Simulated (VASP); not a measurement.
# SiO (Pm-3m) in VASP: further runs, part 2 of 2

VASP 6.6.1. The steps go on from the part before.

## 3. Single point, PBE-based screened hybrid with 10 % exact exchange

Contents of POSCAR:

```
SiO
1.0
    2.8069700000      0.0000000000      0.0000000000
    0.0000000000      2.8069700000      0.0000000000
    0.0000000000      0.0000000000      2.8069700000
Si O
1 1
Direct
    0.0000000000      0.0000000000      0.0000000000
    0.5000000000      0.5000000000      0.5000000000
```

Contents of INCAR.step1:

```
SYSTEM = SiO
PREC     = Accurate       ! precision mode
ENCUT    = 520            ! plane-wave cutoff, eV
EDIFF    = 1E-5           ! SCF threshold, eV
ISMEAR   = -1             ! smearing method
SIGMA    = 0.05           ! smearing width, eV
LREAL    = .False.        ! projectors in reciprocal space
LASPH    = .True.         ! aspherical terms in the spheres
NELM     = 60             ! most SCF steps
ALGO     = Normal         ! electronic algorithm
ISIF     = 2              ! what is computed and relaxed
LWAVE    = .True.         ! write WAVECAR
LCHARG   = .False.        ! write CHGCAR
NBANDS   = 12             ! bands
GGA      = PE             ! functional
```

Contents of INCAR.step2:

```
SYSTEM = SiO
PREC     = Accurate       ! precision mode
ENCUT    = 520            ! plane-wave cutoff, eV
EDIFF    = 1E-6           ! SCF threshold, eV
ISMEAR   = -1             ! smearing method
SIGMA    = 0.05           ! smearing width, eV
LREAL    = .False.        ! projectors in reciprocal space
LASPH    = .True.         ! aspherical terms in the spheres
NELM     = 60             ! most SCF steps
ALGO     = Normal         ! electronic algorithm
ISIF     = 2              ! what is computed and relaxed
LWAVE    = .False.        ! write WAVECAR
LCHARG   = .False.        ! write CHGCAR
GGA      = PE             ! functional
LHFCALC  = .True.         ! exact exchange
AEXX     = 0.1            ! exact-exchange fraction
HFSCREEN = 0.2078699      ! screening, 1/A
PRECFOCK = Normal       
NBANDS   = 12             ! bands
ISTART   = 1
```

Contents of KPOINTS:

```
Automatic mesh
0
Gamma
  5 5 5
  0 0 0
```

Potentials or basis: VASP PAW PBE potentials, release 64 (Si, O).

Started as:

```
$ cat potpaw_PBE.64/Si/POTCAR potpaw_PBE.64/O/POTCAR > POTCAR
$ cp INCAR.step1 INCAR
$ mpirun -np 1 vasp_std > vasp.out
$ cp INCAR.step2 INCAR
$ mpirun -np 1 vasp_std > vasp.out
```

OUTCAR:

```text
SYSTEM = SiO
   PREC = Accurate
   ENCUT = 520
   EDIFF = 1E-6
   ISMEAR = -1
   LREAL = .False.
   LASPH = .True.
   NELM = 60
   ISIF = 2
   GGA = PE
   LHFCALC = .True.
   AEXX = 0.1
   HFSCREEN = 0.2078699
   PRECFOCK = Normal
   ISTART = 1

 ion  position               nearest neighbor table
   1  0.000  0.000  0.000-   2 2.43   2 2.43   2 2.43   2 2.43   2 2.43   2 2.43   2 2.43   2 2.43

   2  0.500  0.500  0.500-   1 2.43   1 2.43   1 2.43   1 2.43   1 2.43   1 2.43   1 2.43   1 2.43

[... 332 lines left out ...]

------------------------ aborting loop because EDIFF is reached ----------------------------------------

  FORCE on cell =-STRESS in cart. coord.  units (eV):
  Direction    XX          YY          ZZ          XY          YZ          ZX
  --------------------------------------------------------------------------------------
  -------------------------------------------------------------------------------------
  Total        0.0891428      0.0891428      0.0891428      0.0000000      0.0000000      0.0000000
  in kB        6.4577833      6.4577833      6.4577833      0.0000000      0.0000000      0.0000000
  external PRESSURE =       6.4577833 kB  Pullay stress =       0.0000000 kB

 VOLUME and BASIS-vectors are now :
 -----------------------------------------------------------------------------
  energy-cutoff  :      520.00
  volume of cell :       22.12
      direct lattice vectors                 reciprocal lattice vectors
     2.806970000  0.000000000  0.000000000     0.356256034  0.000000000  0.000000000
     0.000000000  2.806970000  0.000000000     0.000000000  0.356256034  0.000000000
     0.000000000  0.000000000  2.806970000     0.000000000  0.000000000  0.356256034

 POSITION                                       TOTAL-FORCE (eV/Angst)
 -----------------------------------------------------------------------------------
      0.00000      0.00000      0.00000         0.000000      0.000000      0.000000
      1.40349      1.40349      1.40349         0.000000      0.000000      0.000000
 -----------------------------------------------------------------------------------
    total drift:                               -0.000000     -0.000000     -0.000001

  FREE ENERGIE OF THE ION-ELECTRON SYSTEM (eV)
  ---------------------------------------------------
  free  energy   TOTEN  =       -11.2668636641 eV

  energy  without entropy=      -11.2662474868  energy(sigma->0) =      -11.26655558
```

Wall time 56 s (1 thread of Intel Xeon 8481C, shared host); peak memory 0.23 GiB.

What came out:

| Item | Value |
| --- | --- |
| Free energy | -11.2669 eV |
| Pressure | 0.6 GPa |
| Band gap on the k mesh | 0.53 eV (least direct gap 1.98 eV) |

Caveat: the k points lie up to 0.45 Å⁻¹ apart; the PAW data sets were made with another functional, which shifts forces and pressure a little; an odd mesh through Γ misses points on the zone boundary, where band edges can lie.

## 4. Single point, PBE-based screened hybrid with 15 % exact exchange

POSCAR is that of step 3.

Contents of INCAR.step1:

```
PREC = Accurate
ENCUT = 520
EDIFF = 1E-5
ISMEAR = -1
SIGMA = 0.05
LREAL = F
LASPH = T
NELM = 60
ALGO = Normal
ISIF = 2
LWAVE = T
NBANDS = 12
GGA = PE
```

Contents of INCAR.step2:

```
PREC = Accurate
ENCUT = 520
EDIFF = 1E-7
ISMEAR = -1
SIGMA = 0.05
LREAL = F
LASPH = T
NELM = 60
ALGO = Normal
ISIF = 2
LWAVE = F
LCHARG = T
GGA = PE
LHFCALC = T
AEXX = 0.15
HFSCREEN = 0.2078699
PRECFOCK = Normal
LELF = T
LVHAR = T
NBANDS = 12
ISTART = 1
```

Contents of KPOINTS:

```
Automatic mesh
0
Gamma
  5 5 5
```

Started as:

```
$ cat potpaw_PBE.64/Si/POTCAR potpaw_PBE.64/O/POTCAR > POTCAR
$ cp INCAR.step1 INCAR
$ mpirun -np 1 vasp_std > vasp.out
$ cp INCAR.step2 INCAR
$ mpirun -np 1 vasp_std > vasp.out
```

Wall time 58 s (1 thread of Intel Xeon 8481C, shared host); peak memory 0.23 GiB.

It converged, with:

```yaml
Free_energy: -11.7389 eV
Pressure: -0.2 GPa
Band_gap_on_the_k_mesh: 0.67 eV (least direct gap 2.12 eV)
```

Levels at points of the mesh, in eV from the valence-band top:
```csv
k point,band 3,band 4,band 5,band 6,band 7,band 8
"(0.00, 0.00, 0.00)",-3.28,-3.28,-3.28,6.83,6.83,9.23
```

Caveat: the k points lie up to 0.45 Å⁻¹ apart; the PAW data sets were made with another functional, which shifts forces and pressure a little; an odd mesh through Γ misses points on the zone boundary, where band edges can lie.

## 5. Single point, PBE-based screened hybrid with 25 % exact exchange

POSCAR is that of step 4.

Contents of INCAR.step1:

```
  PREC = Accurate
  ENCUT = 520
  EDIFF = 1E-5
  ISMEAR = -1
  SIGMA = 0.05
  LREAL = False
  LASPH = True
  NELM = 80
  ALGO = Normal
  ISIF = 2
  LWAVE = True
  LCHARG = False
  NBANDS = 12
  GGA = PE
```

Contents of INCAR.step2:

```
  PREC = Accurate
  ENCUT = 520
  EDIFF = 1E-6
  ISMEAR = -1
  SIGMA = 0.05
  LREAL = False
  LASPH = True
  NELM = 80
  ALGO = Normal
  ISIF = 2
  LWAVE = False
  LCHARG = False
  GGA = PE
  LHFCALC = True
  AEXX = 0.25
  HFSCREEN = 0.2078699
  PRECFOCK = Normal
  NBANDS = 12
  ISTART = 1
```

Contents of KPOINTS:

```
regular mesh
0
Gamma
  5 5 5
```

Started as:

```
$ cat potpaw_PBE.64/Si/POTCAR potpaw_PBE.64/O/POTCAR > POTCAR
$ cp INCAR.step1 INCAR
$ mpirun -np 1 vasp_std > vasp.out
$ cp INCAR.step2 INCAR
$ mpirun -np 1 vasp_std > vasp.out
```

Wall time 60 s (1 thread of Intel Xeon 8481C, shared host); peak memory 0.24 GiB.

The run converged. Its results:

| Quantity | Value |
| --- | --- |
| Free energy | -12.6999 eV |
| Pressure | -1.8 GPa |
| Band gap on the k mesh | 0.97 eV (least direct gap 2.41 eV) |

Levels at points of the mesh, in eV from the valence-band top:
| k point | band 1 | band 2 | band 3 | band 4 | band 5 | band 6 | band 7 | band 8 | band 9 | band 10 |
| --- | --- | --- | --- | --- | --- | --- | --- | --- | --- | --- |
| (0.00, 0.00, 0.00) | -21.70 | -7.41 | -3.47 | -3.47 | -3.47 | 7.28 | 7.28 | 9.83 | 9.83 | 9.83 |

Caveat: the k points lie up to 0.45 Å⁻¹ apart; the PAW data sets were made with another functional, which shifts forces and pressure a little; an odd mesh through Γ misses points on the zone boundary, where band edges can lie.

## 6. The runs side by side

| level | grid for exact exchange (PRECFOCK) | share of exact exchange | screening parameter | gap on the mesh (eV) | pressure (GPa) |
| --- | --- | --- | --- | --- | --- |
| PBE | - | - | - | 0.28 | 2.2 |
| PBE-based screened hybrid with 10 % exact exchange | Normal | 0.1 | 0.20787 1/Å | 0.53 | 0.6 |
| PBE-based screened hybrid with 15 % exact exchange | Normal | 0.15 | 0.20787 1/Å | 0.67 | -0.2 |
| PBE-based screened hybrid with 25 % exact exchange | Normal | 0.25 | 0.20787 1/Å | 0.97 | -1.8 |

Alike in all rows: task single point; potentials or basis VASP PAW PBE potentials, release 64 (Si, O); no spin polarisation; cell as given; k mesh 5 × 5 × 5; cutoff (eV) 520; smearing fermi-dirac 0.05 eV.

Caveats: all runs use coarse meshes; an odd mesh through Γ misses points on the zone boundary, where band edges can lie; the PAW data sets were made with another functional, which shifts forces and pressure a little (at least some runs).

Absolute energies hang on the potentials; compare differences alone.
